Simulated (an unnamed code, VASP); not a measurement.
**KCl in VASP and in the unnamed code**

```xyz
2
Lattice="3.7712 0.0813 0.0000 0.0813 3.7712 0.0000 0.0000 0.0000 3.7712" Properties=species:S:1:pos:R:3 pbc="T T T"
K     0.0000    0.0000    0.0000
Cl    1.9262    1.9262    1.8856
```

Change from the starting cell: shear_xy strain +4.3%.

Alike in both runs: task single point; functional HSE06; k mesh 6 × 6 × 6; no spin polarisation.

|  | VASP | unnamed code |
| --- | --- | --- |
| version | VASP 6.6.1 | unnamed code |
| potentials or method | VASP PAW PBE potentials, release 64 (K_sv, Cl) | plane waves, PAW |
| plane-wave cutoff (eV) | 520 | 420 |
| occupations | gaussian, width 0.01 eV | fixed |
| valence electrons in the cell | 16 | 16 |

```tsv
	VASP	unnamed code	unnamed code less VASP
gap on the k mesh at the Fermi level (eV)	6.37	6.37	+0.002
pressure (GPa)	0.7	0.7	-0.03
traceless stress, the component that is largest in VASP (GPa)	-0.30	-0.29	+0.011
```

The unnamed code's warnings: stress exchange threshold loose, stress scf threshold loose.

How long it took:

|  | VASP | unnamed code |
| --- | --- | --- |
| wall time | not given | 23 s |
| run on | 2 cores (one MPI rank each) | 4 threads |
| processor | Intel Xeon Platinum 8488C (Sapphire Rapids) | not recorded |
| launch command | `mpirun -np 2 vasp_std > vasp.out` | `dft run input.yaml --threads 4 --pin off --max-ram 3686MiB --backend cpu --events-out ev --progress --plain --runs-dir out` |

Each time is that of a single run on a shared host, so it is rough. A run may also have computed things that aren't shown. The unnamed code was a development build.
